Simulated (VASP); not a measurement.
# Nb32H (a cell with a defect) in VASP: single point with PBE

Aim: the single point of Nb32H (a cell with a defect) with PBE.

Program: VASP 6.6.1. These are calculated values, not measurements. Logs are shortened: lines on timing, memory, paths and dates and some standing lists are left out, and cuts for length are marked.

## (1) The cell of the first run

The cell holds a defect, 33 atoms: a = 9.365 Å, b = 9.365 Å, c = 9.365 Å, α = 60.00°, β = 60.00°, γ = 60.00°.

## (2) Single point, PBE

Contents of INCAR:

```
PREC = Accurate
ENCUT = 520
EDIFF = 1E-6
ISMEAR = 0
SIGMA = 0.1
LREAL = Auto
LASPH = True
NELM = 100
ALGO = Normal
ISIF = 2
LWAVE = False
LCHARG = False
GGA = PE
NBANDS = 230
LUSENCCL = False
```

Contents of KPOINTS:

```
regular mesh
0
Gamma
  3 3 3
```

Contents of POSCAR:

```
Nb32H
1.0
    6.6222320028      6.6222320028      0.0000000000
    6.6222320028      0.0000000000     -6.6222320028
    0.0000000000      6.6222320028     -6.6222320028
Nb H
32 1
Direct
    0.0001337917      0.4999912414      0.4999912414
    0.1259943777      0.6237117634      0.6237117634
    0.2516363062      0.7479550698      0.7479550698
    0.3887742832      0.8652275392      0.8652275392
   -0.0014862059      0.5017010879      0.0023037550
    0.1250610821      0.6255794871      0.1241080801
    0.2490759157      0.7515808111      0.2484012187
    0.3744111500      0.8746018710      0.3748780621
   -0.0014862059      0.0023037550      0.5017010879
    0.1250610821      0.1241080801      0.6255794871
    0.2490759157      0.2484012187      0.7515808111
    0.3744111500      0.3748780621      0.8746018710
   -0.0068988824     -0.0000098154     -0.0000098154
    0.1192481628      0.1347515459      0.1347515459
    0.2490863351      0.2527157761      0.2527157761
    0.3734361766      0.3762686054      0.3762686054
    0.4978973854      0.4999903354      0.4999903354
    0.6276354405      0.6218361873      0.6218361873
    0.7545388017      0.7472627051      0.7472627051
    0.8734459164      0.8744738175      0.8744738175
    0.5025378903      0.4982807154     -0.0023245184
    0.6239106389      0.6251034392      0.1253788752
    0.7490045649      0.7511647127      0.2488174681
    0.8747672231      0.8758741007      0.3744008816
    0.5025378903     -0.0023245184      0.4982807154
    0.6239106389      0.1253788752      0.6251034392
    0.7490045649      0.2488174681      0.7511647127
    0.8747672231      0.3744008816      0.8758741007
    0.5008061479     -0.0000089849     -0.0000089849
    0.6224125791      0.1255071552      0.1255071552
    0.7475635855      0.2520271865      0.2520271865
    0.8713292584      0.3781455405      0.3781455405
    0.1971448598     -0.0000105705      0.9999894291
```

Potentials or basis: VASP PAW PBE potentials, release 64 (Nb_sv, H).

The run is started by

```bash
> cat potpaw_PBE.64/Nb_sv/POTCAR potpaw_PBE.64/H/POTCAR > POTCAR
> mpirun -np 1 vasp_std > vasp.out
```

OUTCAR:

```text
PREC = Accurate
   ENCUT = 520
   EDIFF = 1E-6
   ISMEAR = 0
   LREAL = Auto
   LASPH = True
   NELM = 100
   ISIF = 2
   GGA = PE

 ion  position               nearest neighbor table
   1  0.000  0.500  0.500-  32 2.85  18 2.85   2 2.85  16 2.85  28 2.87  24 2.87  10 2.87   6 2.87

   2  0.126  0.624  0.624-  19 2.84  17 2.84   1 2.85   3 2.86   7 2.87  11 2.87   9 2.90   5 2.90

   3  0.252  0.748  0.748-   4 2.84   8 2.85  12 2.85   2 2.86  18 2.88   6 2.88  10 2.88  20 2.89

   4  0.389  0.865  0.865-  33 1.86  19 2.80  25 2.81  21 2.81   3 2.84  29 2.92  11 2.93   7 2.93
                            13 3.03
   5  0.999  0.502  0.002-  14 2.81   6 2.85  20 2.85  22 2.86  32 2.87  12 2.87  28 2.89   2 2.90

   6  0.125  0.626  0.124-   5 2.85  15 2.85   7 2.86  13 2.86   1 2.87  23 2.88   3 2.88  21 2.89

   7  0.249  0.752  0.248-  24 2.86   6 2.86   8 2.87  22 2.87   2 2.87  16 2.87  14 2.93   4 2.93

   8  0.374  0.875  0.375-   3 2.85  23 2.86  17 2.86  25 2.86   7 2.87  29 2.87   9 2.87  15 2.89

   9  0.999  0.002  0.502-  14 2.81  10 2.85  20 2.85  26 2.86  32 2.87   8 2.87  24 2.89   2 2.90

  10  0.125  0.124  0.626-   9 2.85  15 2.85  11 2.86  13 2.86   1 2.87  27 2.88   3 2.88  25 2.89
[... 33 lines left out ...]
  27  0.749  0.249  0.751-  18 2.85  32 2.85  30 2.86  20 2.86  12 2.86  26 2.86  28 2.88  10 2.88

  28  0.875  0.374  0.876-  21 2.85  19 2.85  11 2.86  13 2.86   1 2.87  27 2.88  31 2.88   5 2.89

  29  0.501  1.000  1.000-  30 2.85  20 2.85   8 2.87  12 2.87  26 2.87  22 2.87  14 2.92   4 2.92

  30  0.622  0.126  0.126-  13 2.83  29 2.85  25 2.85  21 2.85  15 2.86  27 2.86  23 2.86  31 2.89

  31  0.748  0.252  0.252-  14 2.84  22 2.85  26 2.85  16 2.86  32 2.88  28 2.88  24 2.88  30 2.89

  32  0.871  0.378  0.378-   1 2.85  23 2.85  27 2.85  17 2.86   9 2.87   5 2.87  31 2.88  15 2.89

  33  0.197  1.000  1.000-  14 1.86   4 1.86  13 1.91

  LATTYP: Found a face centered cubic cell.
 ALAT       =    13.2444640056

  Lattice vectors:

 A1 = (   6.6222320028,   6.6222320028,   0.0000000000)
 A2 = (   6.6222320028,   0.0000000000,  -6.6222320028)
 A3 = (   0.0000000000,   6.6222320028,  -6.6222320028)

Analysis of symmetry for initial positions (statically):
=====================================================================
 Subroutine PRICEL returns:
 Original cell was already a primitive cell.

 Routine SETGRP: Setting up the symmetry group for a
 face centered cubic supercell.

 Subroutine GETGRP returns: Found  4 space group operations
 (whereof  2 operations were pure point group operations)
 out of a pool of 48 trial point group operations.

The static configuration has the point symmetry C_1h.
 The point group associated with its full space group is C_2v.

Analysis of symmetry for dynamics (positions and initial velocities):
=====================================================================
 Subroutine PRICEL returns:
 Original cell was already a primitive cell.

 Routine SETGRP: Setting up the symmetry group for a
 face centered cubic supercell.

 Subroutine GETGRP returns: Found  4 space group operations
 (whereof  2 operations were pure point group operations)
 out of a pool of 48 trial point group operations.

The dynamic configuration has the point symmetry C_1h.
 The point group associated with its full space group is C_2v.

 Subroutine INISYM returns: Found  4 space group operations
 (whereof  2 operations are pure point group operations),
 and found     1 'primitive' translations

----------------------------------------------------------------------------------------

                                     Primitive cell

  volume of cell :     580.8222

  direct lattice vectors                    reciprocal lattice vectors
     6.622232003  6.622232003  0.000000000     0.075503244  0.075503244  0.075503244
     6.622232003  0.000000000 -6.622232003     0.075503244 -0.075503244 -0.075503244
     0.000000000  6.622232003 -6.622232003    -0.075503244  0.075503244 -0.075503244

  length of vectors
     9.365250312  9.365250312  9.365250312     0.130775455  0.130775455  0.130775455

  position of ions in fractional coordinates (direct lattice)
     0.000133792  0.499991241  0.499991241
     0.125994378  0.623711763  0.623711763
     0.251636306  0.747955070  0.747955070
     0.388774283  0.865227539  0.865227539
     0.998513794  0.501701088  0.002303755
     0.125061082  0.625579487  0.124108080
[... 25 lines left out ...]
     0.871329258  0.378145541  0.378145541
     0.197144860  0.999989429  0.999989429

  ion indices of the primitive-cell ions
   primitive index   ion index
                 1           1
                 2           2
                 3           3
                 4           4
                 5           5
                 6           6
[... 25 lines left out ...]
                32          32
                33          33

----------------------------------------------------------------------------------------

 KPOINTS: regular mesh

Automatic generation of k-mesh.
 Grid dimensions read from file:
 generate k-points for:    3    3    3

 Generating k-lattice:

  Cartesian coordinates                     Fractional coordinates (reciprocal lattice)
     0.025167748  0.025167748  0.025167748     0.333333333  0.000000000  0.000000000
     0.025167748 -0.025167748 -0.025167748     0.000000000  0.333333333  0.000000000
    -0.025167748  0.025167748 -0.025167748     0.000000000  0.000000000  0.333333333

  Length of vectors
     0.043591818  0.043591818  0.043591818

  Shift w.r.t. Gamma in fractional coordinates (k-lattice)
     0.000000000  0.000000000  0.000000000

 Subroutine IBZKPT returns following result:
 ===========================================

 Found      8 irreducible k-points:

 Following reciprocal coordinates:
            Coordinates               Weight
  0.000000  0.000000  0.000000      1.000000
  0.333333  0.000000  0.000000      4.000000
  0.000000  0.333333  0.000000      4.000000
  0.333333  0.333333  0.000000      4.000000
  0.000000  0.333333  0.333333      2.000000
 -0.333333  0.333333  0.000000      8.000000
  0.000000 -0.333333  0.333333      2.000000
  0.333333 -0.333333 -0.333333      2.000000
   k-points           NKPTS =      8   k-points in BZ     NKDIM =      8   number of bands    NBANDS=    230
   number of dos      NEDOS =    301   number of ions     NIONS =     33
   total plane-waves  NPLWV = 343000
   dimension x,y,z NGX =    70 NGY =   70 NGZ =   70
   dimension x,y,z NGXF=   140 NGYF=  140 NGZF=  140
   ions per type =              32   1
   NGX,Y,Z   is equivalent  to a cutoff of  12.43, 12.43, 12.43 a.u.
   NGXF,Y,Z  is equivalent  to a cutoff of  24.85, 24.85, 24.85 a.u.
 SYSTEM =  unknown system
   PREC   = accura    normal or accurate (medium, high low for compatibility)
   ISTART =      0    job   : 0-new  1-cont  2-samecut
   ICHARG =      2    charge: 1-file 2-atom 10-const
   ISPIN  =      1    spin polarized calculation?
   LNONCOLLINEAR =      F non collinear calculations
   LSORBIT =      F    spin-orbit coupling
   LASPH  =      T    aspherical Exc in radial PAW
   ENCUT  =  520.0 eV  38.22 Ry    6.18 a.u.  17.41 17.41 17.41*2*pi/ulx,y,z
   NELM   =    100;   NELMIN=  2; NELMDL= -5     # of ELM steps
   EDIFF  = 0.1E-05   stopping-criterion for ELM
   LREAL  =      T    real-space projection
   EDIFFG = 0.1E-04   stopping-criterion for IOM
   NSW    =      0    number of steps for IOM
   IBRION =     -1    ionic relax: 0-MD 1-quasi-New 2-CG
   NFREE  =      0    steps in history (QN), initial steepest desc. (CG)
   ISIF   =      2    stress and relaxation
   ISYM   =      2    0-nonsym 1-usesym 2-fastsym
   POTIM  = 0.5000    time-step for ionic-motion
   TEBEG  =    0.0;   TEEND  =   0.0 temperature during run
   PSTRESS=    0.0 pullay stress
   NELECT =     417.0000    total number of electrons
   NUPDOWN=      -1.0000    fix difference up-down
   EMIN   =  10.00;   EMAX   =-10.00  energy-range for DOS
   EFERMI =   0.00;   METHOD = LEGACY
   ISMEAR =     0;   SIGMA  =   0.10  broadening in eV -4-tet -1-fermi 0-gaus
   EFERMI_NEDOS =   21; number of points for ismear=-14 and -15
   IALGO  =     38    algorithm
   IMIX   =      4    mixing-type and parameters
     AMIX     =   0.40;   BMIX     =  1.00
     AMIX_MAG =   1.60;   BMIX_MAG =  1.00
  volume/ion in A,a.u.               =      17.60       118.78
  Fermi-wavevector in a.u.,A,eV,Ry     =   1.465905  2.770159 29.237248  2.148877
  Thomas-Fermi vector in A             =   2.581706
   LORBIT       =      0    0 simple, 1 ext, 2 COOP (PROOUT), +10 PAW based schemes
   GGA     = PE    functional components
   LHFCALC =     F    Hartree Fock is set to
   AEXX    =    0.0000 exact exchange contribution
   IVDW    =     0    specifies the selected vdW correction
   LEPSILON=     F    determine dielectric tensor
   LRPA    =     F    only Hartree local field effects (RPA)
 non-spin polarized calculation
 Gauss-broadening in eV      SIGMA  =   0.10
  energy-cutoff  :      520.00
  volume of cell :      580.82
 maximum number of plane-waves:     15649
 NGX is ok and might be reduce to    70

 number of electron     417.0000000 magnetization

 Free energy of the ion-electron system (eV)
  ---------------------------------------------------
  ext. energy  EPLUGINS =         0.00000000
  ---------------------------------------------------
  free energy    TOTEN  =      -330.83721286 eV

  energy without entropy =     -330.66279477  energy(sigma->0) =     -330.75000381

 E-fermi :  11.1012     XC(G=0): -12.4763

 val. band max:       11.0867462003   @ k =  -0.3333   0.3333   0.0000
 cond. band min:      11.1083399855   @ k =   0.0000  -0.3333   0.3333
 fundamental gap:      0.0215937852
 Fermi energy:        11.1012322514

 k-point     1 :       0.0000    0.0000    0.0000
  band No.  band energies     occupation
      1     -43.2771      2.00000
      2     -43.1499      2.00000
      3     -43.1477      2.00000
      4     -43.1346      2.00000
      5     -43.1313      2.00000
      6     -43.1218      2.00000
[... 1773 lines left out ...]
    219      11.4778      0.00000
    220      11.9630      0.00000
 [bands above 220 left out]

------------------------ aborting loop because EDIFF is reached ----------------------------------------

  FORCE on cell =-STRESS in cart. coord.  units (eV):
  Direction    XX          YY          ZZ          XY          YZ          ZX
  --------------------------------------------------------------------------------------
  -------------------------------------------------------------------------------------
  Total       -0.9654407     -0.9654407      1.7726607      0.8604949      0.0000000     -0.0000000
  in kB       -2.6631339     -2.6631339      4.8898219      2.3736448      0.0000000     -0.0000000
  external PRESSURE =      -0.1454820 kB  Pullay stress =       0.0000000 kB

 VOLUME and BASIS-vectors are now :
 -----------------------------------------------------------------------------
  energy-cutoff  :      520.00
  volume of cell :      580.82
      direct lattice vectors                 reciprocal lattice vectors
     6.622232003  6.622232003  0.000000000     0.075503244  0.075503244  0.075503244
     6.622232003  0.000000000 -6.622232003     0.075503244 -0.075503244 -0.075503244
     0.000000000  6.622232003 -6.622232003    -0.075503244  0.075503244 -0.075503244

 POSITION                                       TOTAL-FORCE (eV/Angst)
 -----------------------------------------------------------------------------------
      3.31194      3.31194     -6.62212         0.010241      0.010241      0.000000
      4.96473      4.96473     -8.26073         0.006568      0.006568     -0.009307
      6.61953      6.61953     -9.90626        -0.011010     -0.011010      0.006044
      8.30429      8.30429    -11.45947        -0.004826     -0.004826      0.030096
      9.93477      6.62765     -3.33764         0.007932     -0.013090     -0.002838
      4.97092      1.65006     -4.96460         0.005955     -0.006602      0.002549
[... 25 lines left out ...]
      8.27431      8.27431     -5.00834        -0.005892     -0.005892      0.004465
      7.92770      7.92770    -13.24432         0.000820      0.000820      0.000000
 -----------------------------------------------------------------------------------
    total drift:                               -0.002287     -0.002364      0.831464

  FREE ENERGIE OF THE ION-ELECTRON SYSTEM (eV)
  ---------------------------------------------------
  free  energy   TOTEN  =      -330.8372128604 eV

  energy  without entropy=     -330.6627947680  energy(sigma->0) =     -330.75000381
```

It took 2 min on 1 × NVIDIA H100 80GB with 1 thread of Intel Xeon 8481C, shared host; peak memory 1.9 GiB.

What came out:

| Quantity | Value |
| --- | --- |
| Free energy | -330.8372 eV |
| Pressure | 0.0 GPa |
| Largest force | 0.031 eV/Å |
| Band gap on the k mesh | zero (an odd number of electrons rules out a gap without spin polarisation) |

Forces on the atoms (eV/Å):
```
Nb   0.010  0.010  0.000
Nb   0.007  0.007 -0.009
Nb  -0.011 -0.011  0.006
Nb  -0.005 -0.005  0.030
Nb   0.008 -0.013 -0.003
Nb   0.006 -0.007  0.003
Nb   0.002  0.003  0.000
Nb  -0.002  0.005 -0.005
Nb  -0.013  0.008 -0.003
Nb  -0.007  0.006  0.003
Nb   0.003  0.002  0.000
Nb   0.005 -0.002 -0.005
Nb  -0.012 -0.012  0.000
Nb  -0.005 -0.005 -0.030
Nb   0.009  0.009  0.000
Nb   0.007  0.007  0.009
Nb  -0.013 -0.013  0.000
Nb  -0.006 -0.006 -0.004
Nb   0.009  0.009  0.000
Nb   0.008  0.008 -0.001
Nb  -0.013  0.008  0.003
Nb  -0.002  0.005  0.005
Nb   0.007 -0.007  0.000
Nb   0.006 -0.007 -0.003
Nb   0.008 -0.013  0.003
Nb   0.005 -0.002  0.005
Nb  -0.007  0.007  0.000
Nb  -0.007  0.006 -0.003
Nb   0.012  0.012  0.000
Nb   0.008  0.008  0.001
Nb  -0.011 -0.011 -0.006
Nb  -0.006 -0.006  0.004
H    0.001  0.001  0.000
```

Stress tensor (GPa, compression positive):
```
-0.27  0.24  0.00
 0.24 -0.27  0.00
 0.00  0.00  0.49
```

The gap in the log of VASP goes by the Fermi energy; the results here count the filled bands.